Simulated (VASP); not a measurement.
SiC:

```
Si C
1.0
     0.00000    2.17900    2.17900
     2.17900    0.00000    2.17900
     2.17900    2.17900    0.00000
Si C
1 1
Direct
  0.00000 0.00000 0.00000
  0.75000 0.75000 0.75000
```

Base run:

```yaml
Program: VASP 6.6.1
Functional: r2SCAN
Potentials_or_basis: VASP PAW PBE potentials, release 64 (Si, C)
Cutoff: 660 eV
k_mesh: 6 × 6 × 6
Occupations: fermi-dirac, width 0.05 eV
Spin: no spin polarisation
```

Its results: band gap on the k mesh 1.72 eV (least direct gap 5.06 eV); pressure -0.6 GPa.

Task: After a change of settings the same cell gave: band gap on the k mesh 1.23 eV (least direct gap 4.44 eV); pressure 0.1 GPa. Which change was it?
A. functional from r2SCAN to HSE06; cutoff from 660 eV to 520 eV
B. functional from r2SCAN to PBEsol; cutoff from 660 eV to 600 eV
C. functional from r2SCAN to RPBE; cutoff from 660 eV to 600 eV
D. functional from r2SCAN to revPBE; cutoff from 660 eV to 600 eV

Result: B.

Caveats: the PAW data sets were made with another functional, which shifts forces and pressure a little.

Time and hardware: 8 timed runs behind this (inputs of 2 atoms) took 3.2 s to 3.1 min of wall time each (median 5.2 s), on one MPI rank of Intel Xeon Platinum 8488C (Sapphire Rapids). The hosts were shared with other jobs, which can slow a run.
